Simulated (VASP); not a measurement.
# Ti in VASP: notebook, part 2 of 2

VASP 6.6.1.

### 3 Single point, PBEsol

Input file INCAR:

```
SYSTEM = Ti
PREC = Accurate
ENCUT = 520
EDIFF = 1E-6
ISMEAR = -1
SIGMA = 0.08
LREAL = .FALSE.
LASPH = .TRUE.
NELM = 60
ALGO = Normal
ISIF = 2
LWAVE = .FALSE.
LCHARG = .TRUE.
LDIPOL = .TRUE.
IDIPOL = 3
DIPOL = 0.5 0.5 0.500
GGA = PS
LELF = .TRUE.
LVHAR = .TRUE.
LVACPOTAV = .TRUE.
NBANDS = 38
```

Input file KPOINTS:

```
regular mesh
0
G
  13 13 1
  0 0 0
```

Input file POSCAR:

```
Ti
1.0
    2.9016173135      0.0000000000      0.0000000000
   -1.4508086568      2.5128743056      0.0000000000
    0.0000000000      0.0000000000     25.1816000000
Ti
5
Direct
    0.0000000000      0.0000000000      0.3176919192
    0.3333333340      0.6666666660      0.4088459597
    0.0000000000      0.0000000000      0.4999999997
    0.3333333340      0.6666666660      0.5911540403
    0.0000000000      0.0000000000      0.6823080808
```

Potentials or basis: VASP PAW PBE potentials, release 64 (Ti_sv).

Command:

```bash
cat potpaw_PBE.64/Ti_sv/POTCAR > POTCAR
mpirun -np 1 vasp_std > vasp.out
```

OUTCAR:

```text
SYSTEM = Ti
   PREC = Accurate
   ENCUT = 520
   EDIFF = 1E-6
   ISMEAR = -1
   LREAL = .FALSE.
   LASPH = .TRUE.
   NELM = 60
   ISIF = 2
   GGA = PS

 ion  position               nearest neighbor table
   1  0.000  0.000  0.318-   2 2.84   2 2.84   2 2.84
   2  0.333  0.667  0.409-   3 2.84   3 2.84   3 2.84   1 2.84   1 2.84   1 2.84
   3  0.000  0.000  0.500-   2 2.84   2 2.84   2 2.84   4 2.84   4 2.84   4 2.84
   4  0.333  0.667  0.591-   5 2.84   5 2.84   3 2.84   3 2.84   5 2.84   3 2.84
   5  0.000  0.000  0.682-   4 2.84   4 2.84   4 2.84

  LATTYP: Found a hexagonal cell.
 ALAT       =     2.9016173135
 C/A-ratio  =     8.6784704113

  Lattice vectors:

 A1 = (   2.9016173135,   0.0000000000,   0.0000000000)
 A2 = (  -1.4508086568,   2.5128743056,   0.0000000000)
 A3 = (   0.0000000000,   0.0000000000,  25.1816000000)

Analysis of symmetry for initial positions (statically):
=====================================================================
 Subroutine PRICEL returns:
 Original cell was already a primitive cell.

 Routine SETGRP: Setting up the symmetry group for a
 hexagonal supercell.

 Subroutine GETGRP returns: Found 12 space group operations
 (whereof 12 operations were pure point group operations)
 out of a pool of 24 trial point group operations.

The static configuration has the point symmetry D_3h.

Analysis of symmetry for dynamics (positions and initial velocities):
=====================================================================
 Subroutine PRICEL returns:
 Original cell was already a primitive cell.

 Routine SETGRP: Setting up the symmetry group for a
 hexagonal supercell.

 Subroutine GETGRP returns: Found 12 space group operations
 (whereof 12 operations were pure point group operations)
 out of a pool of 24 trial point group operations.

The dynamic configuration has the point symmetry D_3h.

 Subroutine INISYM returns: Found 12 space group operations
 (whereof 12 operations are pure point group operations),
 and found     1 'primitive' translations

----------------------------------------------------------------------------------------

                                     Primitive cell

  volume of cell :     183.6091

  direct lattice vectors                    reciprocal lattice vectors
     2.901617314  0.000000000  0.000000000     0.344635385  0.198975332  0.000000000
    -1.450808657  2.512874306  0.000000000     0.000000000  0.397950665  0.000000000
     0.000000000  0.000000000 25.181600000     0.000000000  0.000000000  0.039711535

  length of vectors
     2.901617314  2.901617314 25.181600000     0.397950665  0.397950665  0.039711535

  position of ions in fractional coordinates (direct lattice)
     0.000000000  0.000000000  0.317691919
     0.333333334  0.666666666  0.408845960
     0.000000000  0.000000000  0.500000000
     0.333333334  0.666666666  0.591154040
     0.000000000  0.000000000  0.682308081

  ion indices of the primitive-cell ions
   primitive index   ion index
                 1           1
                 2           2
                 3           3
[... 26 lines left out ...]

 Found     21 irreducible k-points:

 Following reciprocal coordinates:
            Coordinates               Weight
  0.000000  0.000000  0.000000      1.000000
  0.076923  0.000000  0.000000      6.000000
  0.153846  0.000000  0.000000      6.000000
  0.230769  0.000000  0.000000      6.000000
  0.307692  0.000000  0.000000      6.000000
  0.384615 -0.000000  0.000000      6.000000
[... 13 lines left out ...]
  0.384615  0.230769  0.000000      6.000000
  0.307692  0.307692  0.000000      6.000000
   k-points           NKPTS =     21   k-points in BZ     NKDIM =     21   number of bands    NBANDS=     38
   number of dos      NEDOS =    301   number of ions     NIONS =      5
   total plane-waves  NPLWV = 110592
   dimension x,y,z NGX =    24 NGY =   24 NGZ =  192
   dimension x,y,z NGXF=    48 NGYF=   48 NGZF=  384
   ions per type =               5
   NGX,Y,Z   is equivalent  to a cutoff of  13.75, 13.75, 12.68 a.u.
   NGXF,Y,Z  is equivalent  to a cutoff of  27.50, 27.50, 25.35 a.u.
 SYSTEM =  Ti
   PREC   = accura    normal or accurate (medium, high low for compatibility)
   ISTART =      0    job   : 0-new  1-cont  2-samecut
   ICHARG =      2    charge: 1-file 2-atom 10-const
   ISPIN  =      1    spin polarized calculation?
   LNONCOLLINEAR =      F non collinear calculations
   LSORBIT =      F    spin-orbit coupling
   LASPH  =      T    aspherical Exc in radial PAW
   ENCUT  =  520.0 eV  38.22 Ry    6.18 a.u.   5.40  5.40 46.82*2*pi/ulx,y,z
   NELM   =     60;   NELMIN=  2; NELMDL= -5     # of ELM steps
   EDIFF  = 0.1E-05   stopping-criterion for ELM
   LREAL  =      F    real-space projection
   EDIFFG = 0.1E-04   stopping-criterion for IOM
   NSW    =      0    number of steps for IOM
   IBRION =     -1    ionic relax: 0-MD 1-quasi-New 2-CG
   NFREE  =      0    steps in history (QN), initial steepest desc. (CG)
   ISIF   =      2    stress and relaxation
   ISYM   =      2    0-nonsym 1-usesym 2-fastsym
   POTIM  = 0.5000    time-step for ionic-motion
   TEBEG  =    0.0;   TEEND  =   0.0 temperature during run
   PSTRESS=    0.0 pullay stress
   NELECT =      60.0000    total number of electrons
   NUPDOWN=      -1.0000    fix difference up-down
   EMIN   =  10.00;   EMAX   =-10.00  energy-range for DOS
   EFERMI =   0.00;   METHOD = LEGACY
   ISMEAR =    -1;   SIGMA  =   0.08  broadening in eV -4-tet -1-fermi 0-gaus
   EFERMI_NEDOS =   21; number of points for ismear=-14 and -15
   IALGO  =     38    algorithm
   IMIX   =      4    mixing-type and parameters
     AMIX     =   0.40;   BMIX     =  1.00
     AMIX_MAG =   1.60;   BMIX_MAG =  1.00
  volume/ion in A,a.u.               =      36.72       247.81
  Fermi-wavevector in a.u.,A,eV,Ry     =   1.127614  2.130882 17.299993  1.271514
  Thomas-Fermi vector in A             =   2.264301
   LORBIT       =      0    0 simple, 1 ext, 2 COOP (PROOUT), +10 PAW based schemes
   GGA     = PS    functional components
   LHFCALC =     F    Hartree Fock is set to
   AEXX    =    0.0000 exact exchange contribution
   IVDW    =     0    specifies the selected vdW correction
   LEPSILON=     F    determine dielectric tensor
   LRPA    =     F    only Hartree local field effects (RPA)
 non-spin polarized calculation
  energy-cutoff  :      520.00
  volume of cell :      183.61
 maximum number of plane-waves:      5025
 NGX is ok and might be reduce to    24

 number of electron      59.9999981 magnetization

 dipolmoment           0.000000      0.000000      0.000000 electrons x Angstroem

 Free energy of the ion-electron system (eV)
  ---------------------------------------------------
  ext. energy  EPLUGINS =         0.00000000
  ---------------------------------------------------
  free energy    TOTEN  =       -39.72190774 eV

  energy without entropy =      -39.52959633  energy(sigma->0) =      -39.62575203

 E-fermi :   1.5760     XC(G=0):  -6.2293

 val. band max:        1.5519959049   @ k =   0.3846   0.2308   0.0000
 cond. band min:       1.5763861852   @ k =   0.3077   0.3077   0.0000
 fundamental gap:      0.0243902803
 Fermi energy:         1.5759610802

 k-point     1 :       0.0000    0.0000    0.0000
  band No.  band energies     occupation
      1     -55.0930      2.00000
      2     -55.0926      2.00000
      3     -54.9077      2.00000
      4     -54.8596      2.00000
      5     -54.7926      2.00000
      6     -31.6803      2.00000
[... 850 lines left out ...]
     37       3.1216      0.00000
     38       3.2419      0.00000

------------------------ aborting loop because EDIFF is reached ----------------------------------------

  FORCE on cell =-STRESS in cart. coord.  units (eV):
  Direction    XX          YY          ZZ          XY          YZ          ZX
  --------------------------------------------------------------------------------------
  -------------------------------------------------------------------------------------
  Total       -1.9001152     -1.9001152     -2.1551666      0.0000000      0.0000000      0.0000000
  in kB      -16.5804493    -16.5804493    -18.8060336      0.0000000      0.0000000      0.0000000
  external PRESSURE =     -17.3223107 kB  Pullay stress =       0.0000000 kB

 VOLUME and BASIS-vectors are now :
 -----------------------------------------------------------------------------
  energy-cutoff  :      520.00
  volume of cell :      183.61
      direct lattice vectors                 reciprocal lattice vectors
     2.901617314  0.000000000  0.000000000     0.344635385  0.198975332  0.000000000
    -1.450808657  2.512874306  0.000000000     0.000000000  0.397950665  0.000000000
     0.000000000  0.000000000 25.181600000     0.000000000  0.000000000  0.039711535

 POSITION                                       TOTAL-FORCE (eV/Angst)
 -----------------------------------------------------------------------------------
      0.00000      0.00000      7.99999        -0.000000      0.000000      0.549079
      0.00000      1.67525     10.29540         0.000000     -0.000000     -0.635088
      0.00000      0.00000     12.59080        -0.000000      0.000000      0.000000
      0.00000      1.67525     14.88620         0.000000     -0.000000      0.635088
      0.00000      0.00000     17.18161        -0.000000      0.000000     -0.549079
 -----------------------------------------------------------------------------------
    total drift:                               -0.000011      0.000006      0.000023

  FREE ENERGIE OF THE ION-ELECTRON SYSTEM (eV)
  ---------------------------------------------------
  free  energy   TOTEN  =       -39.7219077360 eV

  energy  without entropy=      -39.5295963271  energy(sigma->0) =      -39.62575203

 vacuum level on the upper side and lower side of the slab         6.145         6.145
```

Run time: 6.4 min. Hardware: 1 thread of Intel Xeon Platinum 8259CL at 2.50GHz (Skylake/Cascade Lake), shared host; peak memory 0.37 GiB.

Results:

| Property | Result |
| --- | --- |
| Free energy | -39.7219 eV |
| Largest force | 0.635 eV/Å |
| Band gap on the k mesh | zero (bands 30 and 31 overlap by 1.10 eV) |

Forces in eV/Å, atoms in the order of the input:
```
Ti   0.000  0.000  0.549
Ti   0.000  0.000 -0.635
Ti   0.000  0.000  0.000
Ti   0.000  0.000  0.635
Ti   0.000  0.000 -0.549
```

Levels at points of the mesh, in eV from the Fermi level:
```csv
k point,band 26,band 27,band 28,band 29,band 30,band 31,band 32,band 33,band 34,band 35
"(0.00, 0.00, 0.00)",-0.15,-0.08,0.32,0.44,0.69,0.69,0.73,0.73,0.74,0.80
```

Caveat: the PAW data sets were made with another functional, which shifts forces and pressure a little.

### 4 Single point, PBEsol

Input file INCAR:

```
  PREC = Accurate
  ENCUT = 520
  EDIFF = 1E-6
  ISMEAR = -1
  SIGMA = 0.08
  LREAL = F
  LASPH = T
  NELM = 100
  ALGO = Normal
  ISIF = 2
  LWAVE = F
  LCHARG = T
  LDIPOL = T
  IDIPOL = 3
  DIPOL = 0.5 0.5 0.500
  GGA = PS
  LELF = T
  LVHAR = T
  LVACPOTAV = T
  NBANDS = 38
```

Input file KPOINTS:

```
Automatic mesh
0
Gamma
  13 13 1
```

Input file POSCAR:

```
Ti
1.0
    2.9016173135      0.0000000000      0.0000000000
   -1.4508086568      2.5128743056      0.0000000000
    0.0000000000      0.0000000000     25.1816000000
Ti
5
Direct
    0.0000000000      0.0000000000      0.3220957446
    0.3333333333      0.6666666667      0.4070184690
    0.0000000000      0.0000000000      0.5000000363
    0.3333333333      0.6666666667      0.5929814985
    0.0000000000      0.0000000000      0.6779042514
```

Potentials or basis: VASP PAW PBE potentials, release 64 (Ti_sv).

Command:

```bash
cat potpaw_PBE.64/Ti_sv/POTCAR > POTCAR
mpirun -np 1 vasp_std > vasp.out
```

OUTCAR:

```text
PREC = Accurate
   ENCUT = 520
   EDIFF = 1E-6
   ISMEAR = -1
   LREAL = F
   LASPH = T
   NELM = 100
   ISIF = 2
   GGA = PS

 ion  position               nearest neighbor table
   1  0.000  0.000  0.322-   2 2.72   2 2.72   2 2.72
   2  0.333  0.667  0.407-   1 2.72   1 2.72   1 2.72   3 2.88   3 2.88   3 2.88
   3  0.000  0.000  0.500-   4 2.88   4 2.88   4 2.88   2 2.88   2 2.88   2 2.88
   4  0.333  0.667  0.593-   5 2.72   5 2.72   5 2.72   3 2.88   3 2.88   3 2.88
   5  0.000  0.000  0.678-   4 2.72   4 2.72   4 2.72

  LATTYP: Found a hexagonal cell.
 ALAT       =     2.9016173135
 C/A-ratio  =     8.6784704113

  Lattice vectors:

 A1 = (   2.9016173135,   0.0000000000,   0.0000000000)
 A2 = (  -1.4508086568,   2.5128743056,   0.0000000000)
 A3 = (   0.0000000000,   0.0000000000,  25.1816000000)

Analysis of symmetry for initial positions (statically):
=====================================================================
 Subroutine PRICEL returns:
 Original cell was already a primitive cell.

[... 175 lines left out ...]
 E-fermi :   1.5750     XC(G=0):  -6.1651

 val. band max:        1.5690967242   @ k =   0.3077   0.0769   0.0000
 cond. band min:       1.5821677575   @ k =   0.2308   0.0000   0.0000
 fundamental gap:      0.0130710333
 Fermi energy:         1.5749921179

 k-point     1 :       0.0000    0.0000    0.0000
  band No.  band energies     occupation
      1     -55.0368      2.00000
      2     -55.0356      2.00000
      3     -54.8889      2.00000
      4     -54.7911      2.00000
      5     -54.7679      2.00000
      6     -31.6922      2.00000
[... 850 lines left out ...]
     37       3.1099      0.00000
     38       3.3829      0.00000

------------------------ aborting loop because EDIFF is reached ----------------------------------------

  FORCE on cell =-STRESS in cart. coord.  units (eV):
  Direction    XX          YY          ZZ          XY          YZ          ZX
  --------------------------------------------------------------------------------------
  -------------------------------------------------------------------------------------
  Total       -0.8827151     -0.8827151     -0.1069690      0.0000000     -0.0000000      0.0000000
  in kB       -7.7025920     -7.7025920     -0.9334136      0.0000000     -0.0000000      0.0000000
  external PRESSURE =      -5.4461992 kB  Pullay stress =       0.0000000 kB

 VOLUME and BASIS-vectors are now :
 -----------------------------------------------------------------------------
  energy-cutoff  :      520.00
  volume of cell :      183.61
      direct lattice vectors                 reciprocal lattice vectors
     2.901617314  0.000000000  0.000000000     0.344635385  0.198975332  0.000000000
    -1.450808657  2.512874306  0.000000000     0.000000000  0.397950665  0.000000000
     0.000000000  0.000000000 25.181600000     0.000000000  0.000000000  0.039711535

 POSITION                                       TOTAL-FORCE (eV/Angst)
 -----------------------------------------------------------------------------------
      0.00000      0.00000      8.11089         0.000000     -0.000000      0.014904
     -0.00000      1.67525     10.24938        -0.000000     -0.000000     -0.012772
      0.00000      0.00000     12.59080         0.000000     -0.000000      0.000000
     -0.00000      1.67525     14.93222         0.000000      0.000000      0.012772
      0.00000      0.00000     17.07071        -0.000000     -0.000000     -0.014904
 -----------------------------------------------------------------------------------
    total drift:                                0.000001     -0.000000      0.000042

  FREE ENERGIE OF THE ION-ELECTRON SYSTEM (eV)
  ---------------------------------------------------
  free  energy   TOTEN  =       -39.8253248262 eV

  energy  without entropy=      -39.6703763783  energy(sigma->0) =      -39.74785060

 vacuum level on the upper side and lower side of the slab         6.105         6.105
```

stdout:

```text
POSCAR found type information on POSCAR Ti
 POSCAR found :  1 types and       5 ions
 scaLAPACK will be used
 -----------------------------------------------------------------------------
|                                                                             |
[... 23 lines left out ...]
|     field-free region was found. Please increase the size of  your cell     |
|     in the dimension of the dipole correction to obtain accurate            |
|     workfunction values.                                                    |
|                                                                             |
 -----------------------------------------------------------------------------
```

It took 5.7 min on 1 thread of Intel Xeon Platinum 8259CL at 2.50GHz (Skylake/Cascade Lake), shared host; peak memory 0.36 GiB.

What came out:

```yaml
Free_energy: -39.8253 eV
Largest_force: 0.015 eV/Å
Band_gap_on_the_k_mesh: zero (bands 30 and 31 overlap by 1.03 eV)
```

Forces on the atoms (eV/Å):
```
Ti   0.000  0.000  0.015
Ti   0.000  0.000 -0.013
Ti   0.000  0.000  0.000
Ti   0.000  0.000  0.013
Ti   0.000  0.000 -0.015
```

Caveat: the PAW data sets were made with another functional, which shifts forces and pressure a little.

The gap in the log of VASP goes by the Fermi energy; the results here count the filled bands.